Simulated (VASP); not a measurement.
Wanted: the native input for a VASP 6.6.1 run.

```
Task                   : single point
Functional             : PBE
Potentials or basis    : VASP PAW PBE potentials, release 64 (Sr_sv, Hf_pv)
Cutoff                 : 500 eV
k mesh                 : 12 × 12 × 14
Occupations            : methfessel-paxton, width 0.1 eV
Spin                   : no spin polarisation
Dipole correction      : no
Further INCAR settings : ALGO = Normal; EDIFF = 1e-06; NBANDS = 22
```

The structure of SrHf2 lies in POSCAR:

```
SrHf2
1.0
    5.3840215642      0.0000000000      0.0000000000
   -2.6920107821      4.6626994491      0.0000000000
    0.0000000000      0.0000000000      3.2975577946
Sr Hf
1 2
Direct
    0.0000000000      0.0000000000      0.0000000000
    0.3333333333      0.6666666667      0.5000000000
    0.6666666667      0.3333333333      0.5000000000
```

One way to write it, as run:

INCAR

```
SYSTEM = SrHf2
  PREC = Accurate
  ENCUT = 500
  EDIFF = 1E-6
  ISMEAR = 1
  SIGMA = 0.1
  LREAL = .False.
  LASPH = .True.
  NELM = 120
  ALGO = Normal
  ISIF = 2
  LWAVE = .False.
  LCHARG = .False.
  GGA = PE
  NBANDS = 22
  GGA_COMPAT = .False.
```

KPOINTS

```
Automatic mesh
0
Gamma
  12 12 14
  0 0 0
```

Potentials or basis: VASP PAW PBE potentials, release 64 (Sr_sv, Hf_pv).

Launch:

```bash
$ cat potpaw_PBE.64/Sr_sv/POTCAR potpaw_PBE.64/Hf_pv/POTCAR > POTCAR
$ mpirun -np 1 vasp_std > vasp.out
```

Results of the run:

```
Pressure               : -0.1 GPa
Band gap on the k mesh : zero (bands 15 and 16 overlap by 1.00 eV)
```

Caveat: spin-orbit coupling is left out, which moves the levels of the heavy elements.

Wall time 4.9 min on 1 thread of Intel Xeon 8481C, on a shared host, peak memory 0.38 GiB.
